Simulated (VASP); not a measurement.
Write the native input for VASP 6.6.1 that does the following.

* Task: single point
* Functional: PBEsol
* Potentials or basis: VASP PAW PBE potentials, release 64 (N)
* Cutoff: 520 eV
* k mesh: 4 × 4 × 4
* Occupations: gaussian, width 0.05 eV
* Spin: collinear spin, ferromagnetic start
* Starting moments: [3.24, 3.24, 3.24, 3.24] μB
* Dipole correction: no
* Further INCAR settings: ALGO = Normal; EDIFF = 1e-06; NBANDS = 22

The structure of N lies in POSCAR:

```
N
1.0
    5.7616168296      0.0000000000      0.0000000000
    0.0000000000      5.9370975452      0.0000000000
    0.0000000000      0.0000000000      5.8493571874
N
4
Direct
    0.0000638858      0.0000638858      0.0000638858
    0.4999361142      0.9999361142      0.5000638858
    0.5000638858      0.4999361142      0.9999361142
    0.9999361142      0.5000638858      0.4999361142
```

This cell differs from its parent crystal: strain -0.0150 x Voigt [1, -1, 0, 0, 0, 0].

One way to write it, as run:

INCAR

```
SYSTEM = N
PREC = Accurate ; ENCUT = 520
EDIFF = 1E-6 ; ISMEAR = 0
SIGMA = 0.05 ; LREAL = .False.
LASPH = .True. ; NELM = 150
ALGO = Normal ; ISIF = 2
LWAVE = .False. ; LCHARG = .True.
ISPIN = 2 ; MAGMOM = 3.24 3.24 3.24 3.24
LORBIT = 11 ; GGA = PS
LELF = .True. ; LVHAR = .True.
NBANDS = 22
```

KPOINTS

```
Automatic mesh
0
Gamma
  4 4 4
  0 0 0
```

Potentials or basis: VASP PAW PBE potentials, release 64 (N).

Command:

```console
$ cat potpaw_PBE.64/N/POTCAR > POTCAR
$ mpirun -np 1 vasp_std > vasp.out
```

Results of the run:

| Item | Value |
| --- | --- |
| Pressure | 0.0 GPa |
| Band gap on the k mesh | 3.34 eV |
| Net moment | 12.00 μB per cell |
| Site moments | N +1.94 μB |
| Valence electrons inside the program's atomic spheres | N 3.27 |

Caveat: the cell differs from its parent crystal (strain -0.0150 x Voigt [1, -1, 0, 0, 0, 0]); the nearest neighbours stand farther apart than a usual bond; the PAW data sets were made with another functional, which shifts forces and pressure a little; this functional lacks dispersion, which binds layers or chains, so the pressure and a relaxed spacing across them are unreliable.

Wall time 110 s on 1 thread of AMD EPYC 9R45 96-Core Processor (Zen 5) (shared host), peak memory 0.44 GiB.
